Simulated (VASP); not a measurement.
# KPd2Se2I (P-3m1) in VASP: single point with PBE

Aim: the single point of KPd2Se2I with PBE.

All numbers are computed with VASP 6.6.1; they aren't measurements. Logs are shortened: lines on timing, memory, paths and dates and some standing lists are left out, and cuts for length are marked.

**1. The cell of the first run**

Symmetry: P-3m1, No. 164, trigonal system. The conventional cell has a = 4.044 Å, b = 4.044 Å, c = 10.222 Å, α = 90.00°, β = 90.00°, γ = 120.00°. Within 4.3 Å of K (site symmetry -3m) lie 6 Se at 3.29 Å and 6 K at 4.04 Å and 6 Pd at 4.09 Å. Within 3.4 Å of Pd (site symmetry 3m) lie 3 Se at 2.56 Å and 3 I at 2.92 Å. Se (site symmetry 3m) has 3 Pd at 2.56 Å and 3 K at 3.29 Å within 3.4 Å. Within 3.8 Å of I (site symmetry -3m) lie 6 Pd at 2.92 Å and 6 Se at 3.64 Å.

The cell was generated, and may not be a known phase.

**2. Single point, PBE**

The input, INCAR:

```
SYSTEM = KPd2Se2I
ALGO     = Normal         ! electronic algorithm
EDIFF    = 1E-6           ! SCF threshold, eV
ENCUT    = 500            ! plane-wave cutoff, eV
GGA      = PE             ! functional
GGA_COMPAT= .FALSE.      
ISIF     = 2              ! what is computed and relaxed
ISMEAR   = 0              ! smearing method
LASPH    = .TRUE.         ! aspherical terms in the spheres
LCHARG   = .TRUE.         ! write CHGCAR
LELF     = .TRUE.         ! ELF
LREAL    = .FALSE.        ! projectors in reciprocal space
LVHAR    = .TRUE.       
LWAVE    = .FALSE.        ! write WAVECAR
NBANDS   = 33             ! bands
NELM     = 120            ! most SCF steps
PREC     = Accurate       ! precision mode
SIGMA    = 0.15           ! smearing width, eV
```

The input, KPOINTS:

```
k-points
0
G
  3 3 2
  0 0 0
```

The input, POSCAR:

```
KPd2Se2I
1.0
    4.0441494858      0.0000000000      0.0000000000
   -2.0220747429      3.5023361914      0.0000000000
    0.0000000000      0.0000000000     10.2216759864
K Pd Se I
1 2 2 1
Direct
    0.0000000000      0.0000000000      0.0000000000
    0.6666666667      0.3333333333      0.6712474893
    0.3333333333      0.6666666667      0.3287525107
    0.6666666667      0.3333333333      0.2269956911
    0.3333333333      0.6666666667      0.7730043089
    0.0000000000      0.0000000000      0.5000000000
```

Potentials or basis: VASP PAW PBE potentials, release 64 (K_sv, Pd, Se, I).

On the command line:

```bash
$ cat potpaw_PBE.64/K_sv/POTCAR potpaw_PBE.64/Pd/POTCAR potpaw_PBE.64/Se/POTCAR potpaw_PBE.64/I/POTCAR > POTCAR
$ mpirun -np 1 vasp_std > vasp.out
```

OUTCAR:

```text
SYSTEM = KPd2Se2I
   EDIFF = 1E-6
   ENCUT = 500
   GGA = PE
   ISIF = 2
   ISMEAR = 0
   LASPH = .TRUE.
   LREAL = .FALSE.
   NELM = 120
   PREC = Accurate

 ion  position               nearest neighbor table
   1  0.000  0.000  0.000-   4 3.29   5 3.29   5 3.29   4 3.29   4 3.29   5 3.29
   2  0.667  0.333  0.671-   5 2.56   5 2.56   5 2.56   6 2.92   6 2.92   6 2.92
   3  0.333  0.667  0.329-   4 2.56   4 2.56   4 2.56   6 2.92   6 2.92   6 2.92
   4  0.667  0.333  0.227-   3 2.56   3 2.56   3 2.56   1 3.29   1 3.29   1 3.29
   5  0.333  0.667  0.773-   2 2.56   2 2.56   2 2.56   1 3.29   1 3.29   1 3.29
   6  0.000  0.000  0.500-   2 2.92   3 2.92   3 2.92   2 2.92   2 2.92   3 2.92

  LATTYP: Found a hexagonal cell.
 ALAT       =     4.0441494858
 C/A-ratio  =     2.5275217996

  Lattice vectors:

 A1 = (   4.0441494858,   0.0000000000,   0.0000000000)
 A2 = (  -2.0220747429,   3.5023361914,   0.0000000000)
 A3 = (   0.0000000000,   0.0000000000,  10.2216759864)

Analysis of symmetry for initial positions (statically):
=====================================================================
 Subroutine PRICEL returns:
 Original cell was already a primitive cell.

 Routine SETGRP: Setting up the symmetry group for a
 hexagonal supercell.

 Subroutine GETGRP returns: Found 12 space group operations
 (whereof 12 operations were pure point group operations)
 out of a pool of 24 trial point group operations.

The static configuration has the point symmetry D_3d.

Analysis of symmetry for dynamics (positions and initial velocities):
=====================================================================
 Subroutine PRICEL returns:
 Original cell was already a primitive cell.

 Routine SETGRP: Setting up the symmetry group for a
 hexagonal supercell.

 Subroutine GETGRP returns: Found 12 space group operations
 (whereof 12 operations were pure point group operations)
 out of a pool of 24 trial point group operations.

The dynamic configuration has the point symmetry D_3d.

 Subroutine INISYM returns: Found 12 space group operations
 (whereof 12 operations are pure point group operations),
 and found     1 'primitive' translations

----------------------------------------------------------------------------------------

                                     Primitive cell

  volume of cell :     144.7795

  direct lattice vectors                    reciprocal lattice vectors
     4.044149486  0.000000000  0.000000000     0.247270781  0.142761852  0.000000000
    -2.022074743  3.502336191  0.000000000     0.000000000  0.285523703  0.000000000
     0.000000000  0.000000000 10.221675986     0.000000000  0.000000000  0.097831315

  length of vectors
     4.044149486  4.044149486 10.221675986     0.285523703  0.285523703  0.097831315

  position of ions in fractional coordinates (direct lattice)
     0.000000000  0.000000000  0.000000000
     0.666666667  0.333333333  0.671247489
     0.333333333  0.666666667  0.328752511
     0.666666667  0.333333333  0.226995691
     0.333333333  0.666666667  0.773004309
     0.000000000  0.000000000  0.500000000

  ion indices of the primitive-cell ions
   primitive index   ion index
                 1           1
                 2           2
                 3           3
                 4           4
                 5           5
                 6           6

----------------------------------------------------------------------------------------

 KPOINTS: k-points

Automatic generation of k-mesh.
 Grid dimensions read from file:
 generate k-points for:    3    3    2

 Generating k-lattice:

  Cartesian coordinates                     Fractional coordinates (reciprocal lattice)
     0.082423594  0.047587284  0.000000000     0.333333333  0.000000000  0.000000000
     0.000000000  0.095174568  0.000000000     0.000000000  0.333333333  0.000000000
     0.000000000  0.000000000  0.048915657     0.000000000  0.000000000  0.500000000

  Length of vectors
     0.095174568  0.095174568  0.048915657

  Shift w.r.t. Gamma in fractional coordinates (k-lattice)
     0.000000000  0.000000000  0.000000000

 Subroutine IBZKPT returns following result:
 ===========================================

 Found      6 irreducible k-points:

 Following reciprocal coordinates:
            Coordinates               Weight
  0.000000  0.000000  0.000000      1.000000
  0.333333  0.000000  0.000000      6.000000
  0.333333  0.333333  0.000000      2.000000
  0.000000  0.000000  0.500000      1.000000
  0.333333  0.000000  0.500000      6.000000
  0.333333  0.333333  0.500000      2.000000
   k-points           NKPTS =      6   k-points in BZ     NKDIM =      6   number of bands    NBANDS=     33
   number of dos      NEDOS =    301   number of ions     NIONS =      6
   total plane-waves  NPLWV =  72000
   dimension x,y,z NGX =    30 NGY =   30 NGZ =   80
   dimension x,y,z NGXF=    60 NGYF=   60 NGZF=  160
   ions per type =               1   2   2   1
   NGX,Y,Z   is equivalent  to a cutoff of  12.33, 12.33, 13.01 a.u.
   NGXF,Y,Z  is equivalent  to a cutoff of  24.66, 24.66, 26.02 a.u.
 SYSTEM =  KPd2Se2I
   PREC   = accura    normal or accurate (medium, high low for compatibility)
   ISTART =      0    job   : 0-new  1-cont  2-samecut
   ICHARG =      2    charge: 1-file 2-atom 10-const
   ISPIN  =      1    spin polarized calculation?
   LNONCOLLINEAR =      F non collinear calculations
   LSORBIT =      F    spin-orbit coupling
   LASPH  =      T    aspherical Exc in radial PAW
   ENCUT  =  500.0 eV  36.75 Ry    6.06 a.u.   7.37  7.37 18.64*2*pi/ulx,y,z
   NELM   =    120;   NELMIN=  2; NELMDL= -5     # of ELM steps
   EDIFF  = 0.1E-05   stopping-criterion for ELM
   LREAL  =      F    real-space projection
   EDIFFG = 0.1E-04   stopping-criterion for IOM
   NSW    =      0    number of steps for IOM
   IBRION =     -1    ionic relax: 0-MD 1-quasi-New 2-CG
   NFREE  =      0    steps in history (QN), initial steepest desc. (CG)
   ISIF   =      2    stress and relaxation
   ISYM   =      2    0-nonsym 1-usesym 2-fastsym
   POTIM  = 0.5000    time-step for ionic-motion
   TEBEG  =    0.0;   TEEND  =   0.0 temperature during run
   PSTRESS=    0.0 pullay stress
   NELECT =      48.0000    total number of electrons
   NUPDOWN=      -1.0000    fix difference up-down
   EMIN   =  10.00;   EMAX   =-10.00  energy-range for DOS
   EFERMI =   0.00;   METHOD = LEGACY
   ISMEAR =     0;   SIGMA  =   0.15  broadening in eV -4-tet -1-fermi 0-gaus
   EFERMI_NEDOS =   21; number of points for ismear=-14 and -15
   IALGO  =     38    algorithm
   IMIX   =      4    mixing-type and parameters
     AMIX     =   0.40;   BMIX     =  1.00
     AMIX_MAG =   1.60;   BMIX_MAG =  1.00
  volume/ion in A,a.u.               =      24.13       162.84
  Fermi-wavevector in a.u.,A,eV,Ry     =   1.133060  2.141173 17.467495  1.283825
  Thomas-Fermi vector in A             =   2.269762
   LORBIT       =      0    0 simple, 1 ext, 2 COOP (PROOUT), +10 PAW based schemes
   GGA     = PE    functional components
   LHFCALC =     F    Hartree Fock is set to
   AEXX    =    0.0000 exact exchange contribution
   IVDW    =     0    specifies the selected vdW correction
   LEPSILON=     F    determine dielectric tensor
   LRPA    =     F    only Hartree local field effects (RPA)
 non-spin polarized calculation
 Gauss-broadening in eV      SIGMA  =   0.15
  energy-cutoff  :      500.00
  volume of cell :      144.78
 maximum number of plane-waves:      3710
 NGX is ok and might be reduce to    30

 number of electron      48.0000008 magnetization

 Free energy of the ion-electron system (eV)
  ---------------------------------------------------
  ext. energy  EPLUGINS =         0.00000000
  ---------------------------------------------------
  free energy    TOTEN  =       -22.62341022 eV

  energy without entropy =      -22.61413640  energy(sigma->0) =      -22.61877331

 E-fermi :   4.9221     XC(G=0):  -9.7648

 val. band max:        4.6908352843   @ k =   0.3333   0.0000   0.5000
 cond. band min:       5.1348667778   @ k =   0.3333   0.0000   0.5000
 fundamental gap:      0.4440314936
 Fermi energy:         4.9220502927

 k-point     1 :       0.0000    0.0000    0.0000
  band No.  band energies     occupation
      1     -25.5310      2.00000
      2      -9.4606      2.00000
      3      -9.2836      2.00000
      4      -8.9640      2.00000
      5      -8.9640      2.00000
      6      -7.8736      2.00000
[... 25 lines left out ...]
     32      10.6048      0.00000
     33      11.1813      0.00000

 k-point     2 :       0.3333    0.0000    0.0000
  band No.  band energies     occupation
      1     -25.5156      2.00000
      2      -9.2314      2.00000
      3      -9.0794      2.00000
      4      -9.0056      2.00000
      5      -8.8930      2.00000
      6      -7.7673      2.00000
[... 25 lines left out ...]
     32      11.6077      0.00000
     33      11.9403      0.00000

 k-point     3 :       0.3333    0.3333    0.0000
  band No.  band energies     occupation
      1     -25.5079      2.00000
      2      -9.1783      2.00000
      3      -9.1783      2.00000
      4      -8.9935      2.00000
      5      -8.6063      2.00000
      6      -7.6305      2.00000
[... 25 lines left out ...]
     32      11.7709      0.00000
     33      11.7710      0.00000

 k-point     4 :       0.0000    0.0000    0.5000
  band No.  band energies     occupation
      1     -25.5310      2.00000
      2      -9.5584      2.00000
      3      -9.1051      2.00000
      4      -8.9640      2.00000
      5      -8.9640      2.00000
      6      -8.1958      2.00000
[... 25 lines left out ...]
     32      11.0140      0.00000
     33      11.1651      0.00000

 k-point     5 :       0.3333    0.0000    0.5000
  band No.  band energies     occupation
      1     -25.5156      2.00000
      2      -9.2253      2.00000
      3      -9.1039      2.00000
      4      -9.0056      2.00000
      5      -8.8692      2.00000
      6      -7.7875      2.00000
[... 25 lines left out ...]
     32      11.6363      0.00000
     33      11.7529      0.00000

 k-point     6 :       0.3333    0.3333    0.5000
  band No.  band energies     occupation
      1     -25.5079      2.00000
      2      -9.1783      2.00000
      3      -9.1783      2.00000
      4      -8.9940      2.00000
      5      -8.6057      2.00000
      6      -7.6306      2.00000
[... 25 lines left out ...]
     32      11.8009      0.00000
     33      11.9175      0.00000

------------------------ aborting loop because EDIFF is reached ----------------------------------------

  FORCE on cell =-STRESS in cart. coord.  units (eV):
  Direction    XX          YY          ZZ          XY          YZ          ZX
  --------------------------------------------------------------------------------------
  -------------------------------------------------------------------------------------
  Total        0.1953335      0.1953335      0.2182983      0.0000000      0.0000000      0.0000000
  in kB        2.1616246      2.1616246      2.4157598      0.0000000      0.0000000      0.0000000
  external PRESSURE =       2.2463363 kB  Pullay stress =       0.0000000 kB

 VOLUME and BASIS-vectors are now :
 -----------------------------------------------------------------------------
  energy-cutoff  :      500.00
  volume of cell :      144.78
      direct lattice vectors                 reciprocal lattice vectors
     4.044149486  0.000000000  0.000000000     0.247270781  0.142761852  0.000000000
    -2.022074743  3.502336191  0.000000000     0.000000000  0.285523703  0.000000000
     0.000000000  0.000000000 10.221675986     0.000000000  0.000000000  0.097831315

 POSITION                                       TOTAL-FORCE (eV/Angst)
 -----------------------------------------------------------------------------------
      0.00000      0.00000      0.00000         0.000000      0.000000      0.000000
      2.02207      1.16745      6.86127        -0.000000      0.000000      0.061223
     -0.00000      2.33489      3.36040         0.000000      0.000000     -0.061223
      2.02207      1.16745      2.32028        -0.000000      0.000000      0.020830
     -0.00000      2.33489      7.90140         0.000000     -0.000000     -0.020830
      0.00000      0.00000      5.11084         0.000000      0.000000      0.000000
 -----------------------------------------------------------------------------------
    total drift:                                0.000000     -0.000000     -0.000000

  FREE ENERGIE OF THE ION-ELECTRON SYSTEM (eV)
  ---------------------------------------------------
  free  energy   TOTEN  =       -22.6234102201 eV

  energy  without entropy=      -22.6141363955  energy(sigma->0) =      -22.61877331
```

Wall time 54 s (1 thread of Intel Xeon 8481C, shared host); peak memory 0.26 GiB.

Results:

```yaml
Free_energy: -22.6234 eV
Pressure: 0.2 GPa
Largest_force: 0.061 eV/Å
Band_gap_on_the_k_mesh: zero (bands 24 and 25 overlap by 1.40 eV)
```

Forces on the atoms (eV/Å):
```
K    0.000  0.000  0.000
Pd   0.000  0.000  0.061
Pd   0.000  0.000 -0.061
Se   0.000  0.000  0.021
Se   0.000  0.000 -0.021
I    0.000  0.000  0.000
```

Caveat: the k points lie up to 0.60 Å⁻¹ apart, too coarse for converged energies and pressures of a metal; spin-orbit coupling is left out, which moves the levels of the heavy elements.

The gap in the log of VASP goes by the Fermi energy; the results here count the filled bands.